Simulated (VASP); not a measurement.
Input of a VASP 6.6.1 run:

The input INCAR:

```
ALGO     = Normal         # electronic algorithm
EDIFF    = 1E-6           # SCF threshold, eV
ENCUT    = 600            # plane-wave cutoff, eV
GGA      = PE             # functional
GGA_COMPAT= False        
ISIF     = 2              # what is computed and relaxed
ISMEAR   = 0              # smearing method
LASPH    = True           # aspherical terms in the spheres
LCHARG   = False          # write CHGCAR
LREAL    = False          # projectors in reciprocal space
LWAVE    = False          # write WAVECAR
NBANDS   = 23             # bands
NELM     = 120            # most SCF steps
PREC     = Accurate       # precision mode
SIGMA    = 0.2            # smearing width, eV
```

KPOINTS

```
k-points
0
Gamma
  3 5 3
```

Contents of POSCAR:

```
MgSi4N2
1.0
    5.7709804408      0.0000000000     -0.1331791172
    0.0000000000      2.6690491059      0.0000000000
   -0.3237921535      0.0000000000      6.2162187915
Mg Si N
1 4 2
Direct
    0.5000000000      0.0000000000      0.0000000000
    0.8900878061      0.5000000000      0.1846687117
    0.1099121939      0.5000000000      0.8153312883
    0.2646312083      0.0000000000      0.4894886148
    0.7353687917      0.0000000000      0.5105113852
    0.5000000000      0.5000000000      0.5000000000
    0.0000000000      0.0000000000      0.0000000000
```

Potentials or basis: VASP PAW PBE potentials, release 64 (Mg, Si, N).

The run is started by

```sh
$ cat potpaw_PBE.64/Mg/POTCAR potpaw_PBE.64/Si/POTCAR potpaw_PBE.64/N/POTCAR > POTCAR
$ mpirun -np 1 vasp_std > vasp.out
```

Predict the pressure.

0.2 GPa.

Predict the band gap on the k mesh.

zero (bands 14 and 15 overlap by 1.27 eV).

Forces on the atoms (eV/Å):
```
Mg   0.000  0.000  0.000
Si   0.001  0.000 -0.010
Si  -0.001  0.000  0.010
Si   0.017  0.000  0.010
Si  -0.017  0.000 -0.010
N    0.000  0.000  0.000
N    0.000  0.000  0.000
```

Caveat: the k points lie up to 0.47 Å⁻¹ apart, too coarse for converged energies and pressures of a metal.

Timing: the PBE single point behind this (7 atoms in its input) took 28 s of wall time on one MPI rank of Intel Xeon 8481C. The host was shared, so the time is rough.
